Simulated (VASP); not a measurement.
# SnO (P-1) in VASP: single point with PBE

Aim: the single point of SnO with PBE.

All numbers are computed with VASP 6.6.1; they aren't measurements. Logs are shortened: lines on timing, memory, paths and dates and some standing lists are left out, and cuts for length are marked.

## 1. The cell of the first run

The typed cell holds 4 atoms: a = 3.867 Å, b = 3.867 Å, c = 5.072 Å, α = 90.00°, β = 90.00°, γ = 90.00°.

## 2. Single point, PBE (atoms displaced along several vibrational modes)

The input, INCAR:

```
PREC = Accurate ; ENCUT = 520
EDIFF = 1E-7 ; ISMEAR = 0
SIGMA = 0.05 ; LREAL = F
LASPH = T ; NELM = 80
ALGO = Normal ; ISIF = 2
LWAVE = F ; LCHARG = F
GGA = PE ; NBANDS = 28
```

The input, KPOINTS:

```
regular mesh
0
Gamma
  10 10 8
```

The input, POSCAR:

```
SnO
1.0
    3.8671579472      0.0000000000      0.0000000000
    0.0000000000      3.8671579472      0.0000000000
    0.0000000000      0.0000000000      5.0719346970
Sn O
2 2
Direct
   -0.0431065920      0.4784596334      0.2284856918
    0.5431065920      0.0215403666      0.7715143082
    0.0046441700     -0.0023206920      0.0000000000
    0.4953558300      0.5023206920      0.0000000000
```

Potentials or basis: VASP PAW PBE potentials, release 64 (Sn_d, O).

On the command line:

```sh
$ cat potpaw_PBE.64/Sn_d/POTCAR potpaw_PBE.64/O/POTCAR > POTCAR
$ mpirun -np 1 vasp_std > vasp.out
```

OUTCAR:

```text
PREC = Accurate
   ENCUT = 520
   EDIFF = 1E-7
   ISMEAR = 0
   LREAL = F
   LASPH = T
   NELM = 80
   ISIF = 2
   GGA = PE

 ion  position               nearest neighbor table
   1  0.957  0.478  0.228-   4 2.13   3 2.20   3 2.33   4 2.38   2 3.32   2 3.51   2 3.64   2 3.69

   2  0.543  0.022  0.772-   3 2.13   4 2.20   4 2.33   3 2.38   1 3.32   1 3.51   1 3.64   1 3.69

   3  0.005  0.998  0.000-   2 2.13   1 2.20   1 2.33   2 2.38
   4  0.495  0.502  0.000-   1 2.13   2 2.20   2 2.33   1 2.38

  LATTYP: Found a simple tetragonal cell.
 ALAT       =     3.8671579472
 C/A-ratio  =     1.3115406110

  Lattice vectors:

 A1 = (   3.8671579472,   0.0000000000,   0.0000000000)
 A2 = (   0.0000000000,   3.8671579472,   0.0000000000)
 A3 = (   0.0000000000,   0.0000000000,   5.0719346970)

Analysis of symmetry for initial positions (statically):
=====================================================================
 Subroutine PRICEL returns:
 Original cell was already a primitive cell.

 Routine SETGRP: Setting up the symmetry group for a
 simple tetragonal supercell.

 Subroutine GETGRP returns: Found  2 space group operations
 (whereof  1 operations were pure point group operations)
 out of a pool of 16 trial point group operations.

The static configuration has the point symmetry C_1 .
 The point group associated with its full space group is S_2 .

Analysis of symmetry for dynamics (positions and initial velocities):
=====================================================================
 Subroutine PRICEL returns:
 Original cell was already a primitive cell.

 Routine SETGRP: Setting up the symmetry group for a
 simple tetragonal supercell.

 Subroutine GETGRP returns: Found  2 space group operations
 (whereof  1 operations were pure point group operations)
 out of a pool of 16 trial point group operations.

The dynamic configuration has the point symmetry C_1 .
 The point group associated with its full space group is S_2 .

 Subroutine INISYM returns: Found  2 space group operations
 (whereof  1 operations are pure point group operations),
 and found     1 'primitive' translations

----------------------------------------------------------------------------------------

                                     Primitive cell

  volume of cell :      75.8503

  direct lattice vectors                    reciprocal lattice vectors
     3.867157947  0.000000000  0.000000000     0.258587835  0.000000000  0.000000000
     0.000000000  3.867157947  0.000000000     0.000000000  0.258587835  0.000000000
     0.000000000  0.000000000  5.071934697     0.000000000  0.000000000  0.197163422

  length of vectors
     3.867157947  3.867157947  5.071934697     0.258587835  0.258587835  0.197163422

  position of ions in fractional coordinates (direct lattice)
     0.956893408  0.478459633  0.228485692
     0.543106592  0.021540367  0.771514308
     0.004644170  0.997679308  0.000000000
     0.495355830  0.502320692  0.000000000

  ion indices of the primitive-cell ions
   primitive index   ion index
                 1           1
                 2           2
                 3           3
                 4           4

----------------------------------------------------------------------------------------

 KPOINTS: regular mesh

Automatic generation of k-mesh.
 Grid dimensions read from file:
 generate k-points for:   10   10    8

 Generating k-lattice:

  Cartesian coordinates                     Fractional coordinates (reciprocal lattice)
     0.025858783  0.000000000  0.000000000     0.100000000  0.000000000  0.000000000
     0.000000000  0.025858783  0.000000000     0.000000000  0.100000000  0.000000000
     0.000000000  0.000000000  0.024645428     0.000000000  0.000000000  0.125000000

  Length of vectors
     0.025858783  0.025858783  0.024645428

  Shift w.r.t. Gamma in fractional coordinates (k-lattice)
     0.000000000  0.000000000  0.000000000

 Subroutine IBZKPT returns following result:
 ===========================================

 Found    404 irreducible k-points:

 Following reciprocal coordinates:
            Coordinates               Weight
  0.000000  0.000000  0.000000      1.000000
  0.100000  0.000000  0.000000      2.000000
  0.000000  0.100000  0.000000      2.000000
  0.200000  0.000000  0.000000      2.000000
  0.000000  0.200000  0.000000      2.000000
  0.300000  0.000000  0.000000      2.000000
[... 16 lines left out ...]
 -0.100000  0.400000  0.000000      2.000000
 -0.400000  0.100000  0.000000      2.000000
 [... further k-points ...]
   k-points           NKPTS =    404   k-points in BZ     NKDIM =    404   number of bands    NBANDS=     28
   number of dos      NEDOS =    301   number of ions     NIONS =      4
   total plane-waves  NPLWV =  36000
   dimension x,y,z NGX =    30 NGY =   30 NGZ =   40
   dimension x,y,z NGXF=    60 NGYF=   60 NGZF=   80
   ions per type =               2   2
   NGX,Y,Z   is equivalent  to a cutoff of  12.90, 12.90, 13.11 a.u.
   NGXF,Y,Z  is equivalent  to a cutoff of  25.79, 25.79, 26.22 a.u.
 SYSTEM =  unknown system
   PREC   = accura    normal or accurate (medium, high low for compatibility)
   ISTART =      0    job   : 0-new  1-cont  2-samecut
   ICHARG =      2    charge: 1-file 2-atom 10-const
   ISPIN  =      1    spin polarized calculation?
   LNONCOLLINEAR =      F non collinear calculations
   LSORBIT =      F    spin-orbit coupling
   LASPH  =      T    aspherical Exc in radial PAW
   ENCUT  =  520.0 eV  38.22 Ry    6.18 a.u.   7.19  7.19  9.43*2*pi/ulx,y,z
   NELM   =     80;   NELMIN=  2; NELMDL= -5     # of ELM steps
   EDIFF  = 0.1E-06   stopping-criterion for ELM
   LREAL  =      F    real-space projection
   EDIFFG = 0.1E-05   stopping-criterion for IOM
   NSW    =      0    number of steps for IOM
   IBRION =     -1    ionic relax: 0-MD 1-quasi-New 2-CG
   NFREE  =      0    steps in history (QN), initial steepest desc. (CG)
   ISIF   =      2    stress and relaxation
   ISYM   =      2    0-nonsym 1-usesym 2-fastsym
   POTIM  = 0.5000    time-step for ionic-motion
   TEBEG  =    0.0;   TEEND  =   0.0 temperature during run
   PSTRESS=    0.0 pullay stress
   NELECT =      40.0000    total number of electrons
   NUPDOWN=      -1.0000    fix difference up-down
   EMIN   =  10.00;   EMAX   =-10.00  energy-range for DOS
   EFERMI =   0.00;   METHOD = LEGACY
   ISMEAR =     0;   SIGMA  =   0.05  broadening in eV -4-tet -1-fermi 0-gaus
   EFERMI_NEDOS =   21; number of points for ismear=-14 and -15
   IALGO  =     38    algorithm
   IMIX   =      4    mixing-type and parameters
     AMIX     =   0.40;   BMIX     =  1.00
     AMIX_MAG =   1.60;   BMIX_MAG =  1.00
  volume/ion in A,a.u.               =      18.96       127.97
  Fermi-wavevector in a.u.,A,eV,Ry     =   1.322642  2.499431 23.801788  1.749382
  Thomas-Fermi vector in A             =   2.452308
   LORBIT       =      0    0 simple, 1 ext, 2 COOP (PROOUT), +10 PAW based schemes
   GGA     = PE    functional components
   LHFCALC =     F    Hartree Fock is set to
   AEXX    =    0.0000 exact exchange contribution
   IVDW    =     0    specifies the selected vdW correction
   LEPSILON=     F    determine dielectric tensor
   LRPA    =     F    only Hartree local field effects (RPA)
 non-spin polarized calculation
 Gauss-broadening in eV      SIGMA  =   0.05
  energy-cutoff  :      520.00
  volume of cell :       75.85
 maximum number of plane-waves:      2064
 NGX is ok and might be reduce to    30

 number of electron      40.0000011 magnetization

 Free energy of the ion-electron system (eV)
  ---------------------------------------------------
  ext. energy  EPLUGINS =         0.00000000
  ---------------------------------------------------
  free energy    TOTEN  =       -22.55043147 eV

  energy without entropy =      -22.55043147  energy(sigma->0) =      -22.55043147

 E-fermi :   6.3251     XC(G=0):  -9.8078

 val. band max:        6.1173711598   @ k =   0.0000   0.1000   0.0000
 cond. band min:       6.6748234270   @ k =   0.5000   0.5000   0.0000
 fundamental gap:      0.5574522672
 Fermi energy:         6.3251264092

 k-point     1 :       0.0000    0.0000    0.0000
  band No.  band energies     occupation
      1     -15.6682      2.00000
      2     -15.3253      2.00000
      3     -15.2754      2.00000
      4     -15.2435      2.00000
      5     -15.2208      2.00000
      6     -15.2189      2.00000
[... 20 lines left out ...]
     27      13.1844      0.00000
     28      13.7002      0.00000

 k-point     2 :       0.1000    0.0000    0.0000
  band No.  band energies     occupation
      1     -15.6648      2.00000
      2     -15.3326      2.00000
      3     -15.2729      2.00000
      4     -15.2418      2.00000
      5     -15.2237      2.00000
      6     -15.2207      2.00000
[... 20 lines left out ...]
     27      13.3028      0.00000
     28      14.4367      0.00000

 k-point     3 :       0.0000    0.1000    0.0000
  band No.  band energies     occupation
      1     -15.6643      2.00000
      2     -15.3337      2.00000
      3     -15.2733      2.00000
      4     -15.2468      2.00000
      5     -15.2247      2.00000
      6     -15.2199      2.00000
[... 20 lines left out ...]
     27      13.4447      0.00000
     28      14.3326      0.00000

 k-point     4 :       0.2000    0.0000    0.0000
  band No.  band energies     occupation
      1     -15.6554      2.00000
      2     -15.3619      2.00000
      3     -15.2678      2.00000
      4     -15.2386      2.00000
      5     -15.2330      2.00000
      6     -15.2259      2.00000
[... 578 lines left out ...]
     27      14.4887      0.00000
     28      14.9489      0.00000

 k-point    23 :      -0.1000    0.4000    0.0000
  band No.  band energies     occupation
      1     -15.6147      2.00000
      2     -15.5003      2.00000
      3     -15.2571      2.00000
      4     -15.2495      2.00000
      5     -15.2331      2.00000
      6     -15.2265      2.00000
[... 20 lines left out ...]
     27      14.5520      0.00000
     28      15.0350      0.00000

 k-point    24 :      -0.4000    0.1000    0.0000
  band No.  band energies     occupation
      1     -15.6287      2.00000
      2     -15.4727      2.00000
      3     -15.2563      2.00000
      4     -15.2537      2.00000
      5     -15.2298      2.00000
      6     -15.2239      2.00000
[... 20 lines left out ...]
     27      14.4494      0.00000
     28      15.0076      0.00000

 [... further k-points ...]
[... 5 lines left out ...]
  --------------------------------------------------------------------------------------
  -------------------------------------------------------------------------------------
  Total        1.0649290      0.4859178      0.9012269      0.1337987      0.8046419      1.7684472
  in kB       22.4943660     10.2639827     19.0365057      2.8262145     16.9963542     37.3546963
  external PRESSURE =      17.2649515 kB  Pullay stress =       0.0000000 kB

 VOLUME and BASIS-vectors are now :
 -----------------------------------------------------------------------------
  energy-cutoff  :      520.00
  volume of cell :       75.85
      direct lattice vectors                 reciprocal lattice vectors
     3.867157947  0.000000000  0.000000000     0.258587835  0.000000000  0.000000000
     0.000000000  3.867157947  0.000000000     0.000000000  0.258587835  0.000000000
     0.000000000  0.000000000  5.071934697     0.000000000  0.000000000  0.197163422

 POSITION                                       TOTAL-FORCE (eV/Angst)
 -----------------------------------------------------------------------------------
      3.70046      1.85028      1.15886         0.877101      0.411794      0.408684
      2.10028      0.08330      3.91307        -0.877101     -0.411794     -0.408684
      0.01796      3.85818      0.00000         0.072982     -0.004684      0.159710
      1.91562      1.94255      0.00000        -0.072982      0.004684     -0.159710
 -----------------------------------------------------------------------------------
    total drift:                                0.000000      0.000000     -0.000000

  FREE ENERGIE OF THE ION-ELECTRON SYSTEM (eV)
  ---------------------------------------------------
  free  energy   TOTEN  =       -22.5504314747 eV

  energy  without entropy=      -22.5504314747  energy(sigma->0) =      -22.55043147
```

It took 11 min on 1 thread of Intel Xeon 8259CL, shared host; peak memory 0.72 GiB.

What came out:

| Property | Result |
| --- | --- |
| Free energy | -22.5504 eV |
| Pressure | 1.7 GPa |
| Largest force | 1.052 eV/Å |
| Band gap on the k mesh | 0.56 eV (least direct gap 1.86 eV) |

Forces on the atoms (eV/Å):
```
Sn   0.877  0.412  0.409
Sn  -0.877 -0.412 -0.409
O    0.073 -0.005  0.160
O   -0.073  0.005 -0.160
```

Caveat: the cell differs from its parent crystal (atoms displaced along several vibrational modes); semilocal functionals underestimate gaps, and a narrow one can read as zero; spin-orbit coupling is left out, which moves the levels of the heavy elements; forces of over 1 eV/Å act on the atoms, so gaps and moduli don't describe the material at rest.
